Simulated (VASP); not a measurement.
# Sn6GeH3 in VASP: single point with PBE+D3(BJ)

Aim: the single point of Sn6GeH3 with PBE+D3(BJ).

Program: VASP 6.6.1. These are calculated values, not measurements. Logs are shortened: lines on timing, memory, paths and dates and some standing lists are left out, and cuts for length are marked.

## (1) The cell of the first run

The cell holds a slab with vacuum, 20 atoms: a = 9.296 Å, b = 6.574 Å, c = 26.073 Å, α = 90.00°, β = 90.00°, γ = 90.00°.

## (2) Single point, PBE+D3(BJ)

The input, INCAR:

```
ALGO = Normal
DIPOL = 0.5 0.5 0.458
EDIFF = 1E-6
ENCUT = 410
GGA = PE
GGA_COMPAT = False
IDIPOL = 3
ISIF = 2
ISMEAR = 0
IVDW = 12
LASPH = True
LCHARG = True
LDIPOL = True
LELF = True
LREAL = False
LVACPOTAV = True
LVHAR = True
LWAVE = False
NBANDS = 117
NELM = 120
NELMDL = -8
PREC = Accurate
SIGMA = 0.1
```

The input, KPOINTS:

```
k-points
0
Gamma
  2 3 1
```

The input, POSCAR:

```
Sn6GeH3
1.0
    9.2964173555      0.0000000000      0.0000000000
    0.0000000000      6.5735597528      0.0000000000
    0.0000000000      0.0000000000     26.0726086777
Sn Ge H
12 2 6
Direct
    0.2500000000      0.0000000000      0.3068354264
    0.7500000000      0.0000000000      0.3068354264
    0.5000000000      0.2500000000      0.3068354264
    0.0000000000      0.2500000000      0.3068354264
    0.4967394282      0.7024573021      0.3296123793
   -0.1145280273      0.6239058916      0.3684860880
    0.6252252890      0.7256267070      0.4357771492
    0.1908259291      0.7211611899      0.3975488523
    0.5727827690      0.2140464515      0.4676832237
    0.1265735294      0.0573299572      0.4684884765
   -0.1483006241      0.1693557810      0.4102829812
    0.3217119447      0.3012183395      0.4004081610
    0.9669625868      0.5219246385      0.6283580913
    0.9524191208      0.5726712304      0.5364022445
    0.9866025416      0.2942700133      0.6403576480
    0.8277131860      0.5965089722      0.6541643072
    1.0949247881      0.6402429924      0.6510266438
    1.0942376621      0.5086710859      0.5100327502
    0.9256007925      0.7997991448      0.5235628997
    0.8277528328      0.4468767647      0.5131180085
```

Potentials or basis: VASP PAW PBE potentials, release 64 (Sn_d, Ge_d, H).

Launch:

```console
$ cat potpaw_PBE.64/Sn_d/POTCAR potpaw_PBE.64/Ge_d/POTCAR potpaw_PBE.64/H/POTCAR > POTCAR
$ mpirun -np 1 vasp_std > vasp.out
```

OUTCAR:

```text
EDIFF = 1E-6
   ENCUT = 410
   GGA = PE
   ISIF = 2
   ISMEAR = 0
   IVDW = 12
   LASPH = True
   LREAL = False
   NELM = 120
   NELMDL = -8
   PREC = Accurate
 IVDW          = 12

 ion  position               nearest neighbor table
   1  0.250  0.000  0.307-   3 2.85   4 2.85   8 3.04   5 3.07  12 3.21
   2  0.750  0.000  0.307-   3 2.85   4 2.85  11 3.07   5 3.12   6 3.21
   3  0.500  0.250  0.307-   1 2.85   2 2.85  12 2.97   5 3.03   5 3.65
   4  0.000  0.250  0.307-   1 2.85   2 2.85  11 3.08   6 3.12
   5  0.497  0.702  0.330-   7 3.02   3 3.03   1 3.07   2 3.12   8 3.35  12 3.61   3 3.65
   6  0.885  0.624  0.368-   8 3.01   7 3.06   4 3.12  11 3.20   2 3.21
   7  0.625  0.726  0.436-   5 3.02   6 3.06   9 3.35   9 3.50  11 3.66
   8  0.191  0.721  0.398-  10 2.94   6 3.01  12 3.02   1 3.04   5 3.35
   9  0.573  0.214  0.468-  12 2.98  11 3.01   7 3.35   7 3.50
  10  0.127  0.057  0.468-   8 2.94  12 3.00  11 3.06
  11  0.852  0.169  0.410-   9 3.01  10 3.06   2 3.07   4 3.08   6 3.20   7 3.66
  12  0.322  0.301  0.400-   3 2.97   9 2.98  10 3.00   8 3.02   1 3.21   5 3.61
  13  0.967  0.522  0.628-  16 1.54  17 1.54  15 1.54  14 2.42
  14  0.952  0.573  0.536-  18 1.55  20 1.55  19 1.55  13 2.42
  15  0.987  0.294  0.640-  13 1.54
  16  0.828  0.597  0.654-  13 1.54
  17  0.095  0.640  0.651-  13 1.54
  18  0.094  0.509  0.510-  14 1.55
  19  0.926  0.800  0.524-  14 1.55
  20  0.828  0.447  0.513-  14 1.55

  LATTYP: Found a simple orthorhombic cell.
 ALAT       =     6.5735597528
 B/A-ratio  =     1.4142135624
 C/A-ratio  =     3.9662845792

  Lattice vectors:

 A1 = (   0.0000000000,  -6.5735597528,   0.0000000000)
 A2 = (   9.2964173555,   0.0000000000,   0.0000000000)
 A3 = (   0.0000000000,   0.0000000000,  26.0726086777)

Analysis of symmetry for initial positions (statically):
=====================================================================
 Subroutine PRICEL returns:
 Original cell was already a primitive cell.

 Routine SETGRP: Setting up the symmetry group for a
 simple orthorhombic supercell.

 Subroutine GETGRP returns: Found  1 space group operations
 (whereof  1 operations were pure point group operations)
 out of a pool of  8 trial point group operations.

The static configuration has the point symmetry C_1 .

Analysis of symmetry for dynamics (positions and initial velocities):
=====================================================================
 Subroutine PRICEL returns:
 Original cell was already a primitive cell.

 Routine SETGRP: Setting up the symmetry group for a
 simple orthorhombic supercell.

 Subroutine GETGRP returns: Found  1 space group operations
 (whereof  1 operations were pure point group operations)
 out of a pool of  8 trial point group operations.

The dynamic configuration has the point symmetry C_1 .

 Subroutine INISYM returns: Found  1 space group operations
 (whereof  1 operations are pure point group operations),
 and found     1 'primitive' translations

----------------------------------------------------------------------------------------

                                     Primitive cell

  volume of cell :    1593.3116

  direct lattice vectors                    reciprocal lattice vectors
     9.296417355  0.000000000  0.000000000     0.107568320  0.000000000  0.000000000
     0.000000000  6.573559753  0.000000000     0.000000000  0.152124577  0.000000000
     0.000000000  0.000000000 26.072608678     0.000000000  0.000000000  0.038354428

  length of vectors
     9.296417355  6.573559753 26.072608678     0.107568320  0.152124577  0.038354428

  position of ions in fractional coordinates (direct lattice)
     0.250000000  0.000000000  0.306835426
     0.750000000  0.000000000  0.306835426
     0.500000000  0.250000000  0.306835426
     0.000000000  0.250000000  0.306835426
     0.496739428  0.702457302  0.329612379
     0.885471973  0.623905892  0.368486088
[... 12 lines left out ...]
     0.925600792  0.799799145  0.523562900
     0.827752833  0.446876765  0.513118009

  ion indices of the primitive-cell ions
   primitive index   ion index
                 1           1
                 2           2
                 3           3
                 4           4
                 5           5
                 6           6
[... 12 lines left out ...]
                19          19
                20          20

----------------------------------------------------------------------------------------

 KPOINTS: k-points

Automatic generation of k-mesh.
 Grid dimensions read from file:
 generate k-points for:    2    3    1

 Generating k-lattice:

  Cartesian coordinates                     Fractional coordinates (reciprocal lattice)
     0.053784160  0.000000000  0.000000000     0.500000000  0.000000000  0.000000000
     0.000000000  0.050708192  0.000000000     0.000000000  0.333333333  0.000000000
     0.000000000  0.000000000  0.038354428     0.000000000  0.000000000  1.000000000

  Length of vectors
     0.053784160  0.050708192  0.038354428

  Shift w.r.t. Gamma in fractional coordinates (k-lattice)
     0.000000000  0.000000000  0.000000000

 Subroutine IBZKPT returns following result:
 ===========================================

 Found      4 irreducible k-points:

 Following reciprocal coordinates:
            Coordinates               Weight
  0.000000  0.000000  0.000000      1.000000
  0.500000  0.000000  0.000000      1.000000
  0.000000  0.333333  0.000000      2.000000
  0.500000  0.333333  0.000000      2.000000
   k-points           NKPTS =      4   k-points in BZ     NKDIM =      4   number of bands    NBANDS=    117
   number of dos      NEDOS =    301   number of ions     NIONS =     20
   total plane-waves  NPLWV = 552960
   dimension x,y,z NGX =    64 NGY =   48 NGZ =  180
   dimension x,y,z NGXF=   128 NGYF=   96 NGZF=  360
   ions per type =              12   2   6
   NGX,Y,Z   is equivalent  to a cutoff of  11.44, 12.14, 11.48 a.u.
   NGXF,Y,Z  is equivalent  to a cutoff of  22.89, 24.28, 22.95 a.u.
 SYSTEM =  unknown system
   PREC   = accura    normal or accurate (medium, high low for compatibility)
   ISTART =      0    job   : 0-new  1-cont  2-samecut
   ICHARG =      2    charge: 1-file 2-atom 10-const
   ISPIN  =      1    spin polarized calculation?
   LNONCOLLINEAR =      F non collinear calculations
   LSORBIT =      F    spin-orbit coupling
   LASPH  =      T    aspherical Exc in radial PAW
   ENCUT  =  410.0 eV  30.13 Ry    5.49 a.u.  15.35 10.85 43.05*2*pi/ulx,y,z
   NELM   =    120;   NELMIN=  2; NELMDL= -8     # of ELM steps
   EDIFF  = 0.1E-05   stopping-criterion for ELM
   LREAL  =      F    real-space projection
   EDIFFG = 0.1E-04   stopping-criterion for IOM
   NSW    =      0    number of steps for IOM
   IBRION =     -1    ionic relax: 0-MD 1-quasi-New 2-CG
   NFREE  =      0    steps in history (QN), initial steepest desc. (CG)
   ISIF   =      2    stress and relaxation
   ISYM   =      2    0-nonsym 1-usesym 2-fastsym
   POTIM  = 0.5000    time-step for ionic-motion
   TEBEG  =    0.0;   TEEND  =   0.0 temperature during run
   PSTRESS=    0.0 pullay stress
   NELECT =     202.0000    total number of electrons
   NUPDOWN=      -1.0000    fix difference up-down
   EMIN   =  10.00;   EMAX   =-10.00  energy-range for DOS
   EFERMI =   0.00;   METHOD = LEGACY
   ISMEAR =     0;   SIGMA  =   0.10  broadening in eV -4-tet -1-fermi 0-gaus
   EFERMI_NEDOS =   21; number of points for ismear=-14 and -15
   IALGO  =     38    algorithm
   IMIX   =      4    mixing-type and parameters
     AMIX     =   0.40;   BMIX     =  1.00
     AMIX_MAG =   1.60;   BMIX_MAG =  1.00
  volume/ion in A,a.u.               =      79.67       537.61
  Fermi-wavevector in a.u.,A,eV,Ry     =   0.822416  1.554141  9.202553  0.676369
  Thomas-Fermi vector in A             =   1.933747
   LORBIT       =      0    0 simple, 1 ext, 2 COOP (PROOUT), +10 PAW based schemes
   GGA     = PE    functional components
   LHFCALC =     F    Hartree Fock is set to
   AEXX    =    0.0000 exact exchange contribution
   IVDW    =    12    specifies the selected vdW correction
   LEPSILON=     F    determine dielectric tensor
   LRPA    =     F    only Hartree local field effects (RPA)
 non-spin polarized calculation
 Gauss-broadening in eV      SIGMA  =   0.10
  energy-cutoff  :      410.00
  volume of cell :     1593.31
 maximum number of plane-waves:     30018
 NGX is ok and might be reduce to    64
   NGX = 31   NGY = 21   NGZ = 87

 dipolmoment           0.000000      0.000000      0.064485 electrons x Angstroem

 number of electron     201.9999952 magnetization

 dipolmoment           0.000000      0.000000     -0.012399 electrons x Angstroem

 Free energy of the ion-electron system (eV)
  ---------------------------------------------------
  ext. energy  EPLUGINS =         0.00000000
  ---------------------------------------------------
  free energy    TOTEN  =       -70.62511013 eV

  energy without entropy =      -70.61962269  energy(sigma->0) =      -70.62236641

 E-fermi :  -1.3237     XC(G=0):  -3.3942

 val. band max:       -1.4652241685   @ k =   0.5000   0.3333   0.0000
 cond. band min:      -1.1742641949   @ k =   0.0000   0.0000   0.0000
 fundamental gap:      0.2909599736
 Fermi energy:        -1.3237202341

 k-point     1 :       0.0000    0.0000    0.0000
  band No.  band energies     occupation
      1     -26.0693      2.00000
      2     -26.0054      2.00000
      3     -26.0005      2.00000
      4     -25.9535      2.00000
      5     -25.9531      2.00000
      6     -25.9084      2.00000
[... 105 lines left out ...]
    112       1.3963      0.00000
    113       1.6392      0.00000

 k-point     2 :       0.5000    0.0000    0.0000
  band No.  band energies     occupation
      1     -26.0693      2.00000
      2     -26.0054      2.00000
      3     -26.0005      2.00000
      4     -25.9535      2.00000
      5     -25.9531      2.00000
      6     -25.9084      2.00000
[... 105 lines left out ...]
    112       1.5220      0.00000
    113       1.6182      0.00000

 k-point     3 :       0.0000    0.3333    0.0000
  band No.  band energies     occupation
      1     -26.0693      2.00000
      2     -26.0053      2.00000
      3     -26.0005      2.00000
      4     -25.9535      2.00000
      5     -25.9531      2.00000
      6     -25.9084      2.00000
[... 105 lines left out ...]
    112       1.3429      0.00000
    113       1.4704      0.00000

 k-point     4 :       0.5000    0.3333    0.0000
  band No.  band energies     occupation
      1     -26.0693      2.00000
      2     -26.0053      2.00000
      3     -26.0005      2.00000
      4     -25.9535      2.00000
      5     -25.9531      2.00000
      6     -25.9084      2.00000
[... 105 lines left out ...]
    112       1.4804      0.00000
    113       1.5941      0.00000
 [bands above 113 left out]

------------------------ aborting loop because EDIFF is reached ----------------------------------------

 Edisp (eV)   -3.16962

 E8    (eV) :    -1.5431

  FORCE on cell =-STRESS in cart. coord.  units (eV):
  Direction    XX          YY          ZZ          XY          YZ          ZX
  --------------------------------------------------------------------------------------
  -------------------------------------------------------------------------------------
  Total      -3.02158    -5.61888    -0.55127     0.22496    -0.10870     0.00609
  in kB      -3.03839    -5.65014    -0.55434     0.22622    -0.10930     0.00612
  external pressure =       -3.08 kB  Pullay stress =        0.00 kB

 VOLUME and BASIS-vectors are now :
 -----------------------------------------------------------------------------
  energy-cutoff  :      410.00
  volume of cell :     1593.31
      direct lattice vectors                 reciprocal lattice vectors
     9.296417355  0.000000000  0.000000000     0.107568320  0.000000000  0.000000000
     0.000000000  6.573559753  0.000000000     0.000000000  0.152124577  0.000000000
     0.000000000  0.000000000 26.072608678     0.000000000  0.000000000  0.038354428

 POSITION                                       TOTAL-FORCE (eV/Angst)
 -----------------------------------------------------------------------------------
      2.32410      0.00000      8.00000         0.115105     -0.604245      0.073891
      6.97231      0.00000      8.00000         0.404744     -0.867923      0.141835
      4.64821      1.64339      8.00000        -0.115578      0.622238      0.032786
      0.00000      1.64339      8.00000        -0.403601      0.871233     -0.245099
      4.61790      4.61765      8.59385         0.000130     -0.001643     -0.005090
      8.23172      4.10128      9.60739        -0.001284     -0.005540     -0.003855
[... 12 lines left out ...]
      8.60477      5.25753     13.65065        -0.000264     -0.052366      0.010260
      7.69514      2.93757     13.37833         0.029970      0.017968      0.024384
 -----------------------------------------------------------------------------------
    total drift:                               -0.001710     -0.001504      0.003904

  FREE ENERGIE OF THE ION-ELECTRON SYSTEM (eV)
  ---------------------------------------------------
  free  energy   TOTEN  =       -73.7947280996 eV

  energy  without entropy=      -73.7892406551  energy(sigma->0) =      -73.79198438

 vacuum level on the upper side and lower side of the slab         2.775         2.812
```

Run time: 60 min. Hardware: 1 thread of Intel Xeon 8259CL, shared host; peak memory 1.2 GiB.

What came out:

- Free energy: -73.7947 eV
- Largest force: 0.991 eV/Å
- Band gap on the k mesh: 0.29 eV (least direct gap 0.39 eV)
- Dispersion energy per atom: -0.158 eV

Forces on the atoms (eV/Å):
```
Sn   0.115 -0.604  0.074
Sn   0.405 -0.868  0.142
Sn  -0.116  0.622  0.033
Sn  -0.404  0.871 -0.245
Sn   0.000 -0.002 -0.005
Sn  -0.001 -0.006 -0.004
Sn  -0.001  0.001  0.002
Sn   0.005  0.008  0.005
Sn   0.000 -0.025 -0.005
Sn   0.000 -0.003  0.003
Sn   0.004  0.000 -0.009
Sn  -0.001  0.006 -0.003
Ge   0.011 -0.002  0.026
Ge  -0.019  0.019 -0.027
H   -0.002  0.031 -0.008
H    0.026 -0.012 -0.011
H   -0.027 -0.017 -0.013
H   -0.026  0.014  0.010
H    0.000 -0.052  0.010
H    0.030  0.018  0.024
```

Caveat: spin-orbit coupling is left out, which moves the levels of the heavy elements.
